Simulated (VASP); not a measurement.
# AcSb3 (Pm-3m) in VASP: a series of runs, part 2 of 3

VASP 6.6.1. Earlier steps stand in the parts before.

### Step 3. Single point, PBEsol

The input, INCAR:

```
ALGO = Normal
EDIFF = 1E-6
ENCUT = 500
GGA = PS
GGA_COMPAT = F
ISIF = 2
ISMEAR = -4
LASPH = T
LCHARG = F
LMAXMIX = 6
LREAL = F
LWAVE = F
NBANDS = 21
NELM = 200
PREC = Accurate
SIGMA = 0.1
```

The input, KPOINTS:

```
k-points
0
Gamma
  6 6 6
```

The input, POSCAR:

```
AcSb3
1.0
    4.8495607925      0.0000000000      0.0000000000
    0.0000000000      4.8495607925      0.0000000000
    0.0000000000      0.0000000000      4.8495607925
Ac Sb
1 3
Direct
    0.0000000000      0.0000000000      0.0000000000
    0.0000000000      0.5000000000      0.5000000000
    0.5000000000      0.5000000000      0.0000000000
    0.5000000000      0.0000000000      0.5000000000
```

Potentials or basis: VASP PAW PBE potentials, release 64 (Ac, Sb).

The run is started by

```console
$ cat potpaw_PBE.64/Ac/POTCAR potpaw_PBE.64/Sb/POTCAR > POTCAR
$ mpirun -np 1 vasp_std > vasp.out
```

OUTCAR:

```text
EDIFF = 1E-6
   ENCUT = 500
   GGA = PS
   ISIF = 2
   ISMEAR = -4
   LASPH = T
   LREAL = F
   NELM = 200
   PREC = Accurate

 ion  position               nearest neighbor table
   1  0.000  0.000  0.000-   2 3.43   3 3.43   4 3.43   2 3.43   4 3.43   2 3.43   3 3.43   2 3.43
                             3 3.43   4 3.43   4 3.43   3 3.43
   2  0.000  0.500  0.500-   1 3.43   3 3.43   4 3.43   1 3.43   3 3.43   1 3.43   4 3.43   1 3.43
                             3 3.43   4 3.43   3 3.43   4 3.43
   3  0.500  0.500  0.000-   1 3.43   2 3.43   4 3.43   2 3.43   4 3.43   1 3.43   4 3.43   4 3.43
                             1 3.43   2 3.43   2 3.43   1 3.43
   4  0.500  0.000  0.500-   1 3.43   2 3.43   3 3.43   1 3.43   3 3.43   2 3.43   3 3.43   3 3.43
                             1 3.43   2 3.43   1 3.43   2 3.43

  LATTYP: Found a simple cubic cell.
 ALAT       =     4.8495607925

  Lattice vectors:

 A1 = (   4.8495607925,   0.0000000000,   0.0000000000)
 A2 = (   0.0000000000,   4.8495607925,   0.0000000000)
 A3 = (   0.0000000000,   0.0000000000,   4.8495607925)

Analysis of symmetry for initial positions (statically):
=====================================================================
 Subroutine PRICEL returns:
 Original cell was already a primitive cell.

 Routine SETGRP: Setting up the symmetry group for a
 simple cubic supercell.

 Subroutine GETGRP returns: Found 48 space group operations
 (whereof 48 operations were pure point group operations)
 out of a pool of 48 trial point group operations.

The static configuration has the point symmetry O_h .

Analysis of symmetry for dynamics (positions and initial velocities):
=====================================================================
 Subroutine PRICEL returns:
 Original cell was already a primitive cell.

 Routine SETGRP: Setting up the symmetry group for a
 simple cubic supercell.

 Subroutine GETGRP returns: Found 48 space group operations
 (whereof 48 operations were pure point group operations)
 out of a pool of 48 trial point group operations.

The dynamic configuration has the point symmetry O_h .

 Subroutine INISYM returns: Found 48 space group operations
 (whereof 48 operations are pure point group operations),
 and found     1 'primitive' translations

----------------------------------------------------------------------------------------

                                     Primitive cell

  volume of cell :     114.0531

  direct lattice vectors                    reciprocal lattice vectors
     4.849560793  0.000000000  0.000000000     0.206204241  0.000000000  0.000000000
     0.000000000  4.849560793  0.000000000     0.000000000  0.206204241  0.000000000
     0.000000000  0.000000000  4.849560793     0.000000000  0.000000000  0.206204241

  length of vectors
     4.849560793  4.849560793  4.849560793     0.206204241  0.206204241  0.206204241

  position of ions in fractional coordinates (direct lattice)
     0.000000000  0.000000000  0.000000000
     0.000000000  0.500000000  0.500000000
     0.500000000  0.500000000  0.000000000
     0.500000000  0.000000000  0.500000000

  ion indices of the primitive-cell ions
[... 30 lines left out ...]
 ===========================================

 Found     20 irreducible k-points:

 Following reciprocal coordinates:
            Coordinates               Weight
  0.000000  0.000000  0.000000      1.000000
  0.166667  0.000000  0.000000      6.000000
  0.333333  0.000000  0.000000      6.000000
  0.500000  0.000000  0.000000      3.000000
  0.166667  0.166667  0.000000     12.000000
  0.333333  0.166667  0.000000     24.000000
[... 12 lines left out ...]
  0.500000  0.500000  0.333333      6.000000
  0.500000  0.500000  0.500000      1.000000
   k-points           NKPTS =     20   k-points in BZ     NKDIM =     20   number of bands    NBANDS=     21
   number of dos      NEDOS =    301   number of ions     NIONS =      4
   total plane-waves  NPLWV =  46656
   dimension x,y,z NGX =    36 NGY =   36 NGZ =   36
   dimension x,y,z NGXF=    72 NGYF=   72 NGZF=   72
   ions per type =               1   3
   NGX,Y,Z   is equivalent  to a cutoff of  12.34, 12.34, 12.34 a.u.
   NGXF,Y,Z  is equivalent  to a cutoff of  24.68, 24.68, 24.68 a.u.
 SYSTEM =  unknown system
   PREC   = accura    normal or accurate (medium, high low for compatibility)
   ISTART =      0    job   : 0-new  1-cont  2-samecut
   ICHARG =      2    charge: 1-file 2-atom 10-const
   ISPIN  =      1    spin polarized calculation?
   LNONCOLLINEAR =      F non collinear calculations
   LSORBIT =      F    spin-orbit coupling
   LASPH  =      T    aspherical Exc in radial PAW
   ENCUT  =  500.0 eV  36.75 Ry    6.06 a.u.   8.84  8.84  8.84*2*pi/ulx,y,z
   NELM   =    200;   NELMIN=  2; NELMDL= -5     # of ELM steps
   EDIFF  = 0.1E-05   stopping-criterion for ELM
   LREAL  =      F    real-space projection
   EDIFFG = 0.1E-04   stopping-criterion for IOM
   NSW    =      0    number of steps for IOM
   IBRION =     -1    ionic relax: 0-MD 1-quasi-New 2-CG
   NFREE  =      0    steps in history (QN), initial steepest desc. (CG)
   ISIF   =      2    stress and relaxation
   ISYM   =      2    0-nonsym 1-usesym 2-fastsym
   POTIM  = 0.5000    time-step for ionic-motion
   TEBEG  =    0.0;   TEEND  =   0.0 temperature during run
   PSTRESS=    0.0 pullay stress
   NELECT =      26.0000    total number of electrons
   NUPDOWN=      -1.0000    fix difference up-down
   EMIN   =  10.00;   EMAX   =-10.00  energy-range for DOS
   EFERMI =   0.00;   METHOD = LEGACY
   ISMEAR =    -4;   SIGMA  =   0.10  broadening in eV -4-tet -1-fermi 0-gaus
   EFERMI_NEDOS =   21; number of points for ismear=-14 and -15
   IALGO  =     38    algorithm
   IMIX   =      4    mixing-type and parameters
     AMIX     =   0.40;   BMIX     =  1.00
     AMIX_MAG =   1.60;   BMIX_MAG =  1.00
  volume/ion in A,a.u.               =      28.51       192.42
  Fermi-wavevector in a.u.,A,eV,Ry     =   1.000070  1.889857 13.607719  1.000139
  Thomas-Fermi vector in A             =   2.132402
   LORBIT       =      0    0 simple, 1 ext, 2 COOP (PROOUT), +10 PAW based schemes
   GGA     = PS    functional components
   LHFCALC =     F    Hartree Fock is set to
   AEXX    =    0.0000 exact exchange contribution
   IVDW    =     0    specifies the selected vdW correction
   LEPSILON=     F    determine dielectric tensor
   LRPA    =     F    only Hartree local field effects (RPA)
 non-spin polarized calculation
 Fermi weights with tetrahedron method witout Bloechl corrections
  energy-cutoff  :      500.00
  volume of cell :      114.05
 maximum number of plane-waves:      2945
 NGX is ok and might be reduce to    36
   NGX = 17   NGY = 17   NGZ = 17

 number of electron      26.0000001 magnetization

 Free energy of the ion-electron system (eV)
  ---------------------------------------------------
  ext. energy  EPLUGINS =         0.00000000
  ---------------------------------------------------
  free energy    TOTEN  =       -20.46286582 eV

  energy without entropy =      -20.46286582  energy(sigma->0) =      -20.46286582

 E-fermi :   8.4255     XC(G=0): -10.4448

 val. band max:        8.6148555698   @ k =   0.3333   0.3333   0.3333
 cond. band min:       8.3020521852   @ k =   0.3333   0.1667   0.1667
 fundamental gap:     -0.3128033846
 Fermi energy:         8.4255029303

 k-point     1 :       0.0000    0.0000    0.0000
  band No.  band energies     occupation
      1     -26.7529      2.00000
      2      -6.6552      2.00000
      3      -6.6552      2.00000
      4      -6.6552      2.00000
      5      -3.4173      2.00000
      6       0.6200      2.00000
[... 469 lines left out ...]
     20      12.3168      0.00000
     21      12.3168      0.00000

------------------------ aborting loop because EDIFF is reached ----------------------------------------

  FORCE on cell =-STRESS in cart. coord.  units (eV):
  Direction    XX          YY          ZZ          XY          YZ          ZX
  --------------------------------------------------------------------------------------
  -------------------------------------------------------------------------------------
  Total        0.4474849      0.4474849      0.4474849      0.0000000      0.0000000     -0.0000000
  in kB        6.2861073      6.2861073      6.2861073      0.0000000      0.0000000     -0.0000000
  external PRESSURE =       6.2861073 kB  Pullay stress =       0.0000000 kB

 VOLUME and BASIS-vectors are now :
 -----------------------------------------------------------------------------
  energy-cutoff  :      500.00
  volume of cell :      114.05
      direct lattice vectors                 reciprocal lattice vectors
     4.849560793  0.000000000  0.000000000     0.206204241  0.000000000  0.000000000
     0.000000000  4.849560793  0.000000000     0.000000000  0.206204241  0.000000000
     0.000000000  0.000000000  4.849560793     0.000000000  0.000000000  0.206204241

 POSITION                                       TOTAL-FORCE (eV/Angst)
 -----------------------------------------------------------------------------------
      0.00000      0.00000      0.00000         0.000000      0.000000      0.000000
      0.00000      2.42478      2.42478         0.000000      0.000000      0.000000
      2.42478      2.42478      0.00000         0.000000      0.000000      0.000000
      2.42478      0.00000      2.42478         0.000000      0.000000      0.000000
 -----------------------------------------------------------------------------------
    total drift:                               -0.000000      0.000000      0.000000

  FREE ENERGIE OF THE ION-ELECTRON SYSTEM (eV)
  ---------------------------------------------------
  free  energy   TOTEN  =       -20.4628658194 eV

  energy  without entropy=      -20.4628658194  energy(sigma->0) =      -20.46286582
```

stdout:

```text
POSCAR found type information on POSCAR AcSb
 POSCAR found :  2 types and       4 ions
 scaLAPACK will be used
 -----------------------------------------------------------------------------
[... 23 lines left out ...]
|     Tetrahedron method does not include variations of the Fermi             |
|     occupations, so forces and stress will be inaccurate. We suggest        |
|     using a different smearing scheme ISMEAR = 1 or 2 for metals in         |
|     relaxations.                                                            |
|                                                                             |
 -----------------------------------------------------------------------------
```

It took 69 s on 1 thread of Intel Xeon 8259CL, shared host; peak memory 0.24 GiB.

Results:

```yaml
Free_energy: -20.4629 eV
Pressure: 0.6 GPa
Band_gap_on_the_k_mesh: zero (bands 13 and 14 overlap by 3.19 eV)
```

Levels at points of the mesh, in eV from the Fermi level:
```tsv
k point	band 10	band 11	band 12	band 13	band 14	band 15	band 16	band 17
(0.00, 0.00, 0.00)	-3.57	-0.39	-0.39	-0.39	1.31	1.31	1.34	1.53
(0.50, 0.00, 0.00)	-2.83	-1.57	-1.29	-1.29	-0.68	1.33	1.33	1.89
(0.50, 0.50, 0.00)	-2.52	-2.52	-1.54	-0.83	-0.83	1.61	2.32	3.08
(0.50, 0.50, 0.50)	-3.38	-3.38	1.36	2.36	2.36	2.36	3.36	3.36
```

Caveat: the PAW data sets were made with another functional, which shifts forces and pressure a little; spin-orbit coupling is left out, which moves the levels of the heavy elements; tetrahedron occupations give inexact forces and stress in metals.

### Step 4. Single point, PBEsol

The input, INCAR:

```
SYSTEM = AcSb3
  PREC = Accurate
  ENCUT = 500
  EDIFF = 1E-6
  ISMEAR = -4
  SIGMA = 0.1
  LREAL = .False.
  LASPH = .True.
  NELM = 200
  ALGO = Normal
  ISIF = 2
  LWAVE = .False.
  LCHARG = .True.
  GGA = PS
  LELF = .True.
  LVHAR = .True.
  NBANDS = 21
  GGA_COMPAT = .False.
  LMAXMIX = 6
```

The input, KPOINTS:

```
Automatic mesh
0
Gamma
  6 6 6
  0 0 0
```

POSCAR is that of step 3.

The run is started by

```console
$ cat potpaw_PBE.64/Ac/POTCAR potpaw_PBE.64/Sb/POTCAR > POTCAR
$ mpirun -np 1 vasp_std > vasp.out
```

Run time: 75 s. Hardware: 1 thread of Intel Xeon 8259CL, shared host; peak memory 0.24 GiB.

It converged, with:

- Free energy: -20.4629 eV
- Pressure: 0.6 GPa
- Band gap on the k mesh: zero (bands 13 and 14 overlap by 3.19 eV)

Levels at points of the mesh, in eV from the Fermi level:
```tsv
k point	band 10	band 11	band 12	band 13	band 14	band 15	band 16	band 17
(0.00, 0.00, 0.00)	-3.57	-0.39	-0.39	-0.39	1.31	1.31	1.34	1.53
(0.50, 0.00, 0.00)	-2.83	-1.57	-1.29	-1.29	-0.68	1.33	1.33	1.89
(0.50, 0.50, 0.00)	-2.52	-2.52	-1.54	-0.83	-0.83	1.61	2.32	3.08
(0.50, 0.50, 0.50)	-3.38	-3.38	1.36	2.36	2.36	2.36	3.36	3.36
```

Caveat: the PAW data sets were made with another functional, which shifts forces and pressure a little; spin-orbit coupling is left out, which moves the levels of the heavy elements; tetrahedron occupations give inexact forces and stress in metals.

[end of part 2 of 3]

The gap in the log of VASP goes by the Fermi energy; the results here count the filled bands.